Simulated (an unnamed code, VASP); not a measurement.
BaTaCuO5 in VASP and in the unnamed code

File INCAR:

```
ALGO = Normal
EDIFF = 1E-7
ENCUT = 520
GGA = PE
ISIF = 2
ISMEAR = -1
LASPH = T
LCHARG = F
LREAL = F
LWAVE = F
NBANDS = 41
NELM = 100
PREC = Accurate
SIGMA = 0.05
```

Contents of KPOINTS:

```
k-points
0
Gamma
  7 7 3
```

The input POSCAR:

```
BaTaCuO5
1.0
    3.8053350000      0.0000000000      0.0000000000
    0.0000000000      3.8053350000      0.0000000000
    0.0000000000      0.0000000000      9.1728540000
Ta Ba Cu O
1 1 1 5
Direct
    0.0000000000      0.0000000000      0.7083950000
    0.5000000000      0.5000000000      0.0293030000
    0.0000000000      0.0000000000      0.2753060000
    0.0000000000      0.0000000000      0.9122970000
    0.0000000000      0.5000000000      0.2356750000
    0.5000000000      0.0000000000      0.2356750000
    0.0000000000      0.5000000000      0.6636100000
    0.5000000000      0.0000000000      0.6636100000
```

File input.yaml:

```yaml
crystal:
  lattice:
    - [3.805335, 0.0, 0.0]
    - [0.0, 3.805335, 0.0]
    - [0.0, 0.0, 9.172854]
  atoms:
    - { symbol: Ta, position: [0.0, 0.0, 0.708395] }
    - { symbol: Ba, position: [0.5, 0.5, 0.029303] }
    - { symbol: Cu, position: [0.0, 0.0, 0.275306] }
    - { symbol: O, position: [0.0, 0.0, 0.912297] }
    - { symbol: O, position: [0.0, 0.5, 0.235675] }
    - { symbol: O, position: [0.5, 0.0, 0.235675] }
    - { symbol: O, position: [0.0, 0.5, 0.66361] }
    - { symbol: O, position: [0.5, 0.0, 0.66361] }
hamiltonian:
  xc: pbe
  pseudopotentials: { kind: paw }
kpoints:
  mp_grid: { grid: [7, 7, 3] }
scf:
  occupations: { method: fermi_dirac, width: 0.05 }
output:
  forces: true
  stress: true
  eigenvalues: true
```

Alike in both runs: task single point; functional PBE; k mesh 7 × 7 × 3; occupations fermi-dirac, width 0.05 eV; no spin polarisation.

|  | VASP | unnamed code |
| --- | --- | --- |
| version | VASP 6.6.1 | unnamed code |
| potentials or method | VASP PAW PBE potentials, release 64 (Ta_pv, Ba_sv, Cu, O) | unnamed-code PAW |
| plane-wave cutoff (eV) | 520 | 420 |
| valence electrons in the cell | 62 | 72 |

|  | VASP | unnamed code | unnamed code less VASP |
| --- | --- | --- | --- |
| gap on the k mesh at the Fermi level (eV) | none | none | - |
| pressure (GPa) | -0.3 | -1.4 | -1.11 |
| traceless stress, the component that is largest in VASP (GPa) | -0.20 | -0.04 | +0.168 |
| rms of the force components (eV/Å) | 0.048 | 0.106 | +0.0586 |

Atom by atom the forces differ by 0.062 eV/Å (rms over components). A gap of «none» marks a metal or a gap that the smearing closes. VASP's potentials hold 62 valence electrons a cell and the unnamed code's 72, so a difference there can come from the potentials and not from the codes.

Spin-orbit coupling is off throughout.

How long it took:

- unnamed code: 4 s of wall time on 4 threads of an Arm Neoverse V1, started by `dft run input.yaml --threads 4 --pin off --max-ram 10240MiB --backend cpu --events-out ev --progress --plain --runs-dir out`.

Each time is that of a single run on a shared host, so it is rough. A run may also have computed things that aren't shown. The unnamed code was a development build. These times show the scale of the cost.
